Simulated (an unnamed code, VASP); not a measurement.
# Two plane-wave programs on ReP

File POSCAR:

```
ReP
1.0
    0.0000000000      2.4458509780      2.4458509780
    2.4458509780      0.0000000000      2.4458509780
    2.4458509780      2.4458509780      0.0000000000
Re P
1 1
Direct
    0.5245313392      0.4754686608      0.5245313392
    0.0000000000      0.0000000000      0.0000000000
```

The input INCAR.step1:

```
SYSTEM = ReP
PREC = Accurate ; ENCUT = 520
ISMEAR = 0 ; SIGMA = 0.05
LREAL = .FALSE. ; LASPH = .TRUE.
NELM = 80 ; NBANDS = 13
GGA = PE ; ALGO = Normal
EDIFF = 1E-4 ; LWAVE = .TRUE.
LCHARG = .FALSE.
```

The input INCAR.step2:

```
SYSTEM = ReP
PREC = Accurate ; ENCUT = 520
EDIFF = 1E-6 ; ISMEAR = 0
SIGMA = 0.05 ; LREAL = .FALSE.
LASPH = .TRUE. ; NELM = 80
ALGO = Normal ; ISIF = 2
LWAVE = .FALSE. ; LCHARG = .FALSE.
METAGGA = R2SCAN ; LMIXTAU = .TRUE.
NBANDS = 13 ; ISTART = 1
```

Contents of KPOINTS:

```
Automatic mesh
0
G
  12 12 12
  0 0 0
```

Input for the unnamed code:

```yaml
crystal:
  lattice:
    - [0.0, 2.445850978, 2.445850978]
    - [2.445850978, 0.0, 2.445850978]
    - [2.445850978, 2.445850978, 0.0]
  atoms:
    - { symbol: Re, position: [0.5245313392, 0.4754686608, 0.5245313392] }
    - { symbol: P, position: [0.0, 0.0, 0.0] }
basis:
  ecutwfc: 500
  ecutrho_ratio: 4
kpoints:
  mp_grid: { grid: [12, 12, 12] }
hamiltonian:
  xc: r2scan
scf:
  occupations: { method: gaussian, width: 0.05 }
output:
  forces: true
  stress: true
  eigenvalues: true
  write_density: true
  write_potential: true
  elf: true
  volumetric_format: npy
```

Alike in both runs: task single point; functional r2SCAN; k mesh 12 × 12 × 12; occupations gaussian, width 0.05 eV; no spin polarisation.

|  | VASP | unnamed code |
| --- | --- | --- |
| version | VASP 6.6.1 | unnamed code |
| potentials or method | VASP PAW PBE potentials, release 64 (Re, P) | scalar-relativistic, plane waves, PAW |
| plane-wave cutoff (eV) | 520 | 500 |
| valence electrons in the cell | 12 | 20 |

The unnamed code gave:

- gap on the k mesh at the Fermi level (eV): none
- pressure (GPa): 1.4
- traceless stress, the component that is largest in VASP (GPa): 5.02
- rms of the force components (eV/Å): 0.009

Q: What did VASP give for the same quantities?

A: gap on the k mesh at the Fermi level (eV): none; pressure (GPa): 2.6; traceless stress, the component that is largest in VASP (GPa): 5.07; rms of the force components (eV/Å): 0.004.

VASP's potentials were made for PBE, not for r2SCAN. Atom by atom the forces differ by 0.013 eV/Å (rms over components). A gap of «none» marks a metal or a gap that the smearing closes. With one functional, cell and mesh, what is left measures potentials, basis and numerics. VASP's potentials hold 12 valence electrons a cell and the unnamed code's 20, so a difference there can come from the potentials and not from the codes.

Neither program's run includes spin-orbit coupling.

Run times:

- unnamed code: 11 s of wall time on 2 threads of an Arm Neoverse V1, started by `dft run input.yaml --threads 2 --pin off --max-ram 2662MiB --backend cpu --events-out ev --progress --plain --runs-dir out`.

Each run was timed once on a host shared with other jobs, which can slow it. A run may also have computed things that aren't shown. The unnamed code was a development build. These times show the scale of the cost.
